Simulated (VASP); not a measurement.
A run of VASP 6.6.1:

The input INCAR:

```
PREC = Accurate
ENCUT = 520
EDIFF = 1E-6
ISMEAR = 0
SIGMA = 0.1
LREAL = False
LASPH = True
NELM = 80
ALGO = Fast
ISIF = 2
LWAVE = False
LCHARG = True
GGA = PE
LELF = True
LVHAR = True
NBANDS = 33
```

File KPOINTS:

```
regular mesh
0
Gamma
  12 12 4
```

The input POSCAR:

```
Sc2BeTe4
1.0
    4.4548077556      0.0000000000      0.0000000000
   -2.2274038778      3.8579766853      0.0000000000
    0.0000000000      0.0000000000     13.4442242755
Sc Be Te
2 1 4
Direct
    0.3333333333      0.6666666667      0.5000000000
    0.3333333333      0.6666666667      0.0000000000
    0.6666666667      0.3333333333      0.5000000000
    0.6666666667      0.3333333333      0.1131294038
    0.6666666667      0.3333333333      0.8868705962
    0.3333333333      0.6666666667      0.3032229076
    0.3333333333      0.6666666667      0.6967770924
```

Potentials or basis: VASP PAW PBE potentials, release 64 (Sc_sv, Be, Te).

Command:

```sh
$ cat potpaw_PBE.64/Sc_sv/POTCAR potpaw_PBE.64/Be/POTCAR potpaw_PBE.64/Te/POTCAR > POTCAR
$ mpirun -np 1 vasp_std > vasp.out
```

Hardware: 1 thread of Oxide Virtual Turin-like Processor, with other jobs on the host.

**Question.** Estimate the wall time of this run.

**Answer.** It took 15 min on 1 thread of Oxide Virtual Turin-like Processor, with other jobs on the host, peak memory 0.58 GiB. Counts: scf iterations 19, k points 57.
